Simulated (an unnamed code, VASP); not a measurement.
**SrTiO3 in VASP and in the unnamed code**

```
Sr Ti O
1.0
    -2.76064    2.81313    3.98619
     2.81313   -2.76064    3.98619
     2.79758    2.79758   -3.94925
Sr Ti O
2 2 6
Cartesian
  0.0316 2.8185 2.0116
  2.8185 0.0316 2.0116
  0.0000 0.0000 0.0000
  0.0262 0.0262 3.9862
  0.0131 0.0131 1.9931
  0.0394 0.0394 5.9793
  1.3066 4.0935 0.0353
  1.5341 1.2897 0.0185
  1.5435 -1.2434 3.9878
  1.3160 1.5603 4.0047
```

Change from the starting cell: equal engineering shear yz, xz and xy +0.0133, equal normal strain along x, y and z +0.0100.

Alike in both runs: task single point; functional PBE; k mesh 8 × 8 × 8; occupations gaussian, width 0.05 eV; no spin polarisation.

|  | VASP | unnamed code |
| --- | --- | --- |
| version | VASP 6.6.1 | unnamed code |
| potentials or method | VASP PAW PBE potentials, release 64 (Sr_sv, Ti_sv, O) | scalar-relativistic, plane waves, PAW |
| plane-wave cutoff (eV) | 520 | 520 |
| valence electrons in the cell | 80 | 80 |

|  | VASP | unnamed code | unnamed code less VASP |
| --- | --- | --- | --- |
| gap on the k mesh at the Fermi level (eV) | 1.81 | 1.84 | +0.031 |
| least direct gap on the mesh (eV) | 1.81 | 1.84 | +0.031 |
| pressure (GPa) | -4.1 | -4.7 | -0.56 |
| traceless stress, the component that is largest in VASP (GPa) | -1.41 | -1.40 | +0.005 |
| rms of the force components (eV/Å) | 0.011 | 0.010 | -0.0012 |

Atom by atom the forces differ by 0.001 eV/Å (rms over components). The functional is the same, so the differences come from potentials, cutoffs and numerics.

Time and hardware:

- unnamed code: 18 s of wall time on 4 threads of an Intel Xeon Platinum 8488C (Sapphire Rapids), started by `dft run input.yaml --threads 4 --pin off --max-ram 8192MiB --backend cpu --events-out ev --progress --plain --runs-dir out`.

Each time is that of a single run on a host shared with other jobs, which can slow it. A run may also have computed things that aren't shown. The unnamed code was a development build.
